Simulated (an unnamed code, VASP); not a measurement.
# Two plane-wave programs on LuMnIn

```
Lu Mn In
1.0
     4.73656    0.00000    0.00000
    -2.36828    4.10198    0.00000
     0.00000    0.00000    3.40074
Lu Mn In
1 1 1
Cartesian
  0.0000 0.0000 0.0000
  0.0000 2.7347 1.7004
  2.3683 1.3673 1.7004
```

Alike in both runs: task single point; functional PBE; k mesh 7 × 7 × 9; occupations fermi-dirac, width 0.15 eV; collinear spin.

```csv
,VASP,unnamed code
version,VASP 6.6.1,unnamed code
potentials or method,"VASP PAW PBE potentials, release 64 (Lu, Mn_pv, In_d), cutoff 520 eV","plane waves, PAW"
valence electrons in the cell,51,53
```

The unnamed code gave:

| Property | Result |
| --- | --- |
| net moment per atom (μB) | 1.17 |
| size of the moment on the site where the two differ most (μB) | 3.60 |

Question: Which values does VASP return?

Answer: net moment per atom (μB): 1.17; size of the moment on the site where the two differ most (μB): 3.58.

Site moments also hang on the region over which each program counts them. The functional is the same, so the differences come from potentials, cutoffs and numerics. VASP's potentials hold 51 valence electrons a cell and the unnamed code's 53, so a difference there can come from the potentials and not from the codes.

Spin-orbit coupling is off throughout.

Cost of the runs:

- unnamed code: 37 s of wall time on 1 thread of an Arm Neoverse V2.

Each time is that of a single run on a shared host, so it is rough. A time includes anything else that the run computed. The unnamed code was a development build.
